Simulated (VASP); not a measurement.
# Al4N3 (Cmmm) in VASP: single point with PBE

Aim: the single point of Al4N3 with PBE.

Program: VASP 6.6.1. These are calculated values, not measurements. Logs are shortened: lines on timing, memory, paths and dates and some standing lists are left out, and cuts for length are marked.

## 1. The cell of the first run

The structure is orthorhombic, space group Cmmm (No. 65). The conventional cell has a = 5.615 Å, b = 8.434 Å, c = 2.906 Å, α = 90.00°, β = 90.00°, γ = 90.00°. Al (site symmetry m2m) has 5 N at 2.02 to 2.04 Å within 2.7 Å. Within 3.0 Å of Al (site symmetry 2mm) lie 4 N at 2.08 to 2.11 Å and 12 Al at 2.63 to 2.99 Å. Within 3.0 Å of N (site symmetry 2/m) lie 6 Al at 2.02 to 2.11 Å and 8 N at 2.81 to 2.92 Å. Within 2.7 Å of N (site symmetry mmm) lie 6 Al at 2.04 to 2.08 Å.

The cell was generated, and may not be a known phase.

## 2. Single point, PBE

INCAR

```
  PREC = Accurate
  ENCUT = 600
  EDIFF = 1E-6
  ISMEAR = 0
  SIGMA = 0.2
  LREAL = False
  LASPH = True
  NELM = 120
  ALGO = Normal
  ISIF = 2
  LWAVE = False
  LCHARG = True
  GGA = PE
  LELF = True
  LVHAR = True
  NBANDS = 22
  GGA_COMPAT = False
```

KPOINTS

```
Automatic mesh
0
Gamma
  3 3 5
```

POSCAR

```
Al4N3
1.0
    2.8076511375     -4.2169781408      0.0000000000
    2.8076511375      4.2169781408      0.0000000000
    0.0000000000      0.0000000000      2.9058366721
Al N
4 3
Direct
    0.7582272890      0.2417727110      0.5000000000
    0.7340484124      0.7340484124      0.0000000000
    0.2417727110      0.7582272890      0.5000000000
    0.2659515876      0.2659515876      0.0000000000
    0.0000000000      0.5000000000      0.0000000000
    0.0000000000      0.0000000000      0.5000000000
    0.5000000000      0.0000000000      0.0000000000
```

Potentials or basis: VASP PAW PBE potentials, release 64 (Al, N).

Run with:

```console
$ cat potpaw_PBE.64/Al/POTCAR potpaw_PBE.64/N/POTCAR > POTCAR
$ mpirun -np 1 vasp_std > vasp.out
```

OUTCAR:

```text
PREC = Accurate
   ENCUT = 600
   EDIFF = 1E-6
   ISMEAR = 0
   LREAL = False
   LASPH = True
   NELM = 120
   ISIF = 2
   GGA = PE

 ion  position               nearest neighbor table
   1  0.758  0.242  0.500-   5 2.02   7 2.02   5 2.02   7 2.02   6 2.04   3 2.81   3 2.81   4 2.92
                             2 2.92   2 2.92   4 2.92   2 2.93   2 2.93   4 2.93   4 2.93
   2  0.734  0.734  0.000-   6 2.08   6 2.08   7 2.11   5 2.11   4 2.63   3 2.92   1 2.92   1 2.92
                             3 2.92   3 2.93   1 2.93   3 2.93   1 2.93   4 2.99
   3  0.242  0.758  0.500-   5 2.02   7 2.02   5 2.02   7 2.02   6 2.04   1 2.81   1 2.81   4 2.92
                             4 2.92   2 2.92   2 2.92   2 2.93   2 2.93   4 2.93   4 2.93
   4  0.266  0.266  0.000-   6 2.08   6 2.08   7 2.11   5 2.11   2 2.63   3 2.92   3 2.92   1 2.92
                             1 2.92   1 2.93   1 2.93   3 2.93   3 2.93   2 2.99
   5  0.000  0.500  0.000-   1 2.02   3 2.02   1 2.02   3 2.02   2 2.11   4 2.11
   6  0.000  0.000  0.500-   1 2.04   3 2.04   2 2.08   4 2.08   2 2.08   4 2.08
   7  0.500  0.000  0.000-   1 2.02   3 2.02   1 2.02   3 2.02   2 2.11   4 2.11

  LATTYP: Found a base centered orthorhombic cell.
 ALAT       =     5.6153022750
 B/A-ratio  =     1.5019594438
 C/A-ratio  =     0.5174853516

  Lattice vectors:

 A1 = (   2.8076511375,  -4.2169781408,   0.0000000000)
 A2 = (   2.8076511375,   4.2169781408,   0.0000000000)
 A3 = (   0.0000000000,   0.0000000000,   2.9058366721)

Analysis of symmetry for initial positions (statically):
=====================================================================
 Subroutine PRICEL returns:
 Original cell was already a primitive cell.

 Routine SETGRP: Setting up the symmetry group for a
 base centered orthorhombic supercell.

 Subroutine GETGRP returns: Found  8 space group operations
 (whereof  8 operations were pure point group operations)
 out of a pool of  8 trial point group operations.

The static configuration has the point symmetry D_2h.

Analysis of symmetry for dynamics (positions and initial velocities):
=====================================================================
 Subroutine PRICEL returns:
 Original cell was already a primitive cell.

 Routine SETGRP: Setting up the symmetry group for a
 base centered orthorhombic supercell.

 Subroutine GETGRP returns: Found  8 space group operations
 (whereof  8 operations were pure point group operations)
 out of a pool of  8 trial point group operations.

The dynamic configuration has the point symmetry D_2h.

 Subroutine INISYM returns: Found  8 space group operations
 (whereof  8 operations are pure point group operations),
 and found     1 'primitive' translations

----------------------------------------------------------------------------------------

                                     Primitive cell

  volume of cell :      68.8091

  direct lattice vectors                    reciprocal lattice vectors
     2.807651138 -4.216978141  0.000000000     0.178084803 -0.118568317  0.000000000
     2.807651138  4.216978141  0.000000000     0.178084803  0.118568317  0.000000000
     0.000000000  0.000000000  2.905836672     0.000000000  0.000000000  0.344134965

  length of vectors
     5.066143459  5.066143459  2.905836672     0.213945420  0.213945420  0.344134965

  position of ions in fractional coordinates (direct lattice)
     0.758227289  0.241772711  0.500000000
     0.734048412  0.734048412  0.000000000
     0.241772711  0.758227289  0.500000000
     0.265951588  0.265951588  0.000000000
     0.000000000  0.500000000  0.000000000
     0.000000000  0.000000000  0.500000000
     0.500000000  0.000000000  0.000000000

  ion indices of the primitive-cell ions
   primitive index   ion index
                 1           1
                 2           2
                 3           3
                 4           4
                 5           5
                 6           6
                 7           7

----------------------------------------------------------------------------------------

 KPOINTS: Automatic mesh

Automatic generation of k-mesh.
 Grid dimensions read from file:
 generate k-points for:    3    3    5

 Generating k-lattice:

  Cartesian coordinates                     Fractional coordinates (reciprocal lattice)
     0.059361601 -0.039522772  0.000000000     0.333333333  0.000000000  0.000000000
     0.059361601  0.039522772  0.000000000     0.000000000  0.333333333  0.000000000
     0.000000000  0.000000000  0.068826993     0.000000000  0.000000000  0.200000000

  Length of vectors
     0.071315140  0.071315140  0.068826993

  Shift w.r.t. Gamma in fractional coordinates (k-lattice)
     0.000000000  0.000000000  0.000000000

 Subroutine IBZKPT returns following result:
 ===========================================

 Found     12 irreducible k-points:

 Following reciprocal coordinates:
            Coordinates               Weight
  0.000000  0.000000  0.000000      1.000000
  0.333333  0.000000  0.000000      4.000000
  0.333333  0.333333  0.000000      2.000000
 -0.333333  0.333333  0.000000      2.000000
  0.000000  0.000000  0.200000      2.000000
  0.333333  0.000000  0.200000      8.000000
  0.333333  0.333333  0.200000      4.000000
 -0.333333  0.333333  0.200000      4.000000
  0.000000  0.000000  0.400000      2.000000
  0.333333  0.000000  0.400000      8.000000
  0.333333  0.333333  0.400000      4.000000
 -0.333333  0.333333  0.400000      4.000000
   k-points           NKPTS =     12   k-points in BZ     NKDIM =     12   number of bands    NBANDS=     22
   number of dos      NEDOS =    301   number of ions     NIONS =      7
   total plane-waves  NPLWV =  38400
   dimension x,y,z NGX =    40 NGY =   40 NGZ =   24
   dimension x,y,z NGXF=    80 NGYF=   80 NGZF=   48
   ions per type =               4   3
   NGX,Y,Z   is equivalent  to a cutoff of  13.13, 13.13, 13.73 a.u.
   NGXF,Y,Z  is equivalent  to a cutoff of  26.25, 26.25, 27.46 a.u.
 SYSTEM =  unknown system
   PREC   = accura    normal or accurate (medium, high low for compatibility)
   ISTART =      0    job   : 0-new  1-cont  2-samecut
   ICHARG =      2    charge: 1-file 2-atom 10-const
   ISPIN  =      1    spin polarized calculation?
   LNONCOLLINEAR =      F non collinear calculations
   LSORBIT =      F    spin-orbit coupling
   LASPH  =      T    aspherical Exc in radial PAW
   ENCUT  =  600.0 eV  44.10 Ry    6.64 a.u.  10.12 10.12  5.80*2*pi/ulx,y,z
   NELM   =    120;   NELMIN=  2; NELMDL= -5     # of ELM steps
   EDIFF  = 0.1E-05   stopping-criterion for ELM
   LREAL  =      F    real-space projection
   EDIFFG = 0.1E-04   stopping-criterion for IOM
   NSW    =      0    number of steps for IOM
   IBRION =     -1    ionic relax: 0-MD 1-quasi-New 2-CG
   NFREE  =      0    steps in history (QN), initial steepest desc. (CG)
   ISIF   =      2    stress and relaxation
   ISYM   =      2    0-nonsym 1-usesym 2-fastsym
   POTIM  = 0.5000    time-step for ionic-motion
   TEBEG  =    0.0;   TEEND  =   0.0 temperature during run
   PSTRESS=    0.0 pullay stress
   NELECT =      27.0000    total number of electrons
   NUPDOWN=      -1.0000    fix difference up-down
   EMIN   =  10.00;   EMAX   =-10.00  energy-range for DOS
   EFERMI =   0.00;   METHOD = LEGACY
   ISMEAR =     0;   SIGMA  =   0.20  broadening in eV -4-tet -1-fermi 0-gaus
   EFERMI_NEDOS =   21; number of points for ismear=-14 and -15
   IALGO  =     38    algorithm
   IMIX   =      4    mixing-type and parameters
     AMIX     =   0.40;   BMIX     =  1.00
     AMIX_MAG =   1.60;   BMIX_MAG =  1.00
  volume/ion in A,a.u.               =       9.83        66.34
  Fermi-wavevector in a.u.,A,eV,Ry     =   1.198526  2.264886 19.544293  1.436465
  Thomas-Fermi vector in A             =   2.334413
   LORBIT       =      0    0 simple, 1 ext, 2 COOP (PROOUT), +10 PAW based schemes
   GGA     = PE    functional components
   LHFCALC =     F    Hartree Fock is set to
   AEXX    =    0.0000 exact exchange contribution
   IVDW    =     0    specifies the selected vdW correction
   LEPSILON=     F    determine dielectric tensor
   LRPA    =     F    only Hartree local field effects (RPA)
 non-spin polarized calculation
 Gauss-broadening in eV      SIGMA  =   0.20
  energy-cutoff  :      600.00
  volume of cell :       68.81
 maximum number of plane-waves:      2317
   NGX = 21   NGY = 21   NGZ = 11

 number of electron      27.0000000 magnetization

 Free energy of the ion-electron system (eV)
  ---------------------------------------------------
  ext. energy  EPLUGINS =         0.00000000
  ---------------------------------------------------
  free energy    TOTEN  =       -45.41916349 eV

  energy without entropy =      -45.40105942  energy(sigma->0) =      -45.41011146

 E-fermi :  11.5948     XC(G=0): -11.6040

 val. band max:       11.5468570080   @ k =   0.3333   0.3333   0.0000
 cond. band min:      11.7409655107   @ k =   0.3333   0.0000   0.0000
 fundamental gap:      0.1941085027
 Fermi energy:        11.5948282310

 k-point     1 :       0.0000    0.0000    0.0000
  band No.  band energies     occupation
      1      -8.1638      2.00000
      2      -5.5776      2.00000
      3      -5.1484      2.00000
      4       0.7211      2.00000
      5       1.5675      2.00000
      6       2.3273      2.00000
[... 14 lines left out ...]
     21      19.4186      0.00000
     22      19.4330      0.00000

 k-point     2 :       0.3333    0.0000    0.0000
  band No.  band energies     occupation
      1      -7.7360      2.00000
      2      -6.2887      2.00000
      3      -5.3071      2.00000
      4       1.0534      2.00000
      5       2.1418      2.00000
      6       3.0227      2.00000
[... 14 lines left out ...]
     21      18.3378      0.00000
     22      19.6379      0.00000
[... 223 lines left out ...]
     21      16.9554      0.00000
     22      18.6921      0.00000

 k-point    12 :      -0.3333    0.3333    0.4000
  band No.  band energies     occupation
      1      -6.1100      2.00000
      2      -5.2739      2.00000
      3      -4.7465      2.00000
      4       1.0713      2.00000
      5       1.7367      2.00000
      6       2.4759      2.00000
[... 14 lines left out ...]
     21      16.6473      0.00000
     22      18.1996      0.00000

------------------------ aborting loop because EDIFF is reached ----------------------------------------

  FORCE on cell =-STRESS in cart. coord.  units (eV):
  Direction    XX          YY          ZZ          XY          YZ          ZX
  --------------------------------------------------------------------------------------
  -------------------------------------------------------------------------------------
  Total       -0.4823953     -0.2056073     -0.1495969      0.0000000      0.0000000      0.0000000
  in kB      -11.2322815     -4.7874411     -3.4832735      0.0000000      0.0000000      0.0000000
  external PRESSURE =      -6.5009987 kB  Pullay stress =       0.0000000 kB

 VOLUME and BASIS-vectors are now :
 -----------------------------------------------------------------------------
  energy-cutoff  :      600.00
  volume of cell :       68.81
      direct lattice vectors                 reciprocal lattice vectors
     2.807651138 -4.216978141  0.000000000     0.178084803 -0.118568317  0.000000000
     2.807651138  4.216978141  0.000000000     0.178084803  0.118568317  0.000000000
     0.000000000  0.000000000  2.905836672     0.000000000  0.000000000  0.344134965

 POSITION                                       TOTAL-FORCE (eV/Angst)
 -----------------------------------------------------------------------------------
      2.80765     -2.17788      1.45292         0.000000     -0.076321      0.000000
      4.12190      0.00000      0.00000        -0.036318     -0.000000      0.000000
      2.80765      2.17788      1.45292         0.000000      0.076321     -0.000000
      1.49340      0.00000      0.00000         0.036318     -0.000000      0.000000
      1.40383      2.10849      0.00000        -0.000000     -0.000000      0.000000
      0.00000      0.00000      1.45292         0.000000     -0.000000      0.000000
      1.40383     -2.10849      0.00000         0.000000     -0.000000      0.000000
 -----------------------------------------------------------------------------------
    total drift:                               -0.000000      0.000000     -0.000000

  FREE ENERGIE OF THE ION-ELECTRON SYSTEM (eV)
  ---------------------------------------------------
  free  energy   TOTEN  =       -45.4191634918 eV

  energy  without entropy=      -45.4010594225  energy(sigma->0) =      -45.41011146
```

It took 20 s on 1 thread of Intel Xeon 8481C, shared host; peak memory 0.19 GiB.

What came out:

| Property | Result |
| --- | --- |
| Free energy | -45.4192 eV |
| Pressure | -0.7 GPa |
| Largest force | 0.076 eV/Å |
| Band gap on the k mesh | zero (an odd number of electrons rules out a gap without spin polarisation) |

Forces in eV/Å, atoms in the order of the input:
```
Al   0.000 -0.076  0.000
Al  -0.036  0.000  0.000
Al   0.000  0.076  0.000
Al   0.036  0.000  0.000
N    0.000  0.000  0.000
N    0.000  0.000  0.000
N    0.000  0.000  0.000
```

Levels at points of the mesh, in eV from the Fermi level:
```csv
k point,band 10,band 11,band 12,band 13,band 14,band 15,band 16,band 17
"(0.00, 0.00, 0.00)",-4.35,-3.78,-3.73,-3.61,1.51,2.32,2.74,3.19
```

Caveat: the k points lie up to 0.45 Å⁻¹ apart, too coarse for converged energies and pressures of a metal; an odd number of electrons without spin polarisation forces a metal; a magnetic or distorted state may lie lower.

The gap in the log of VASP goes by the Fermi energy; the results here count the filled bands.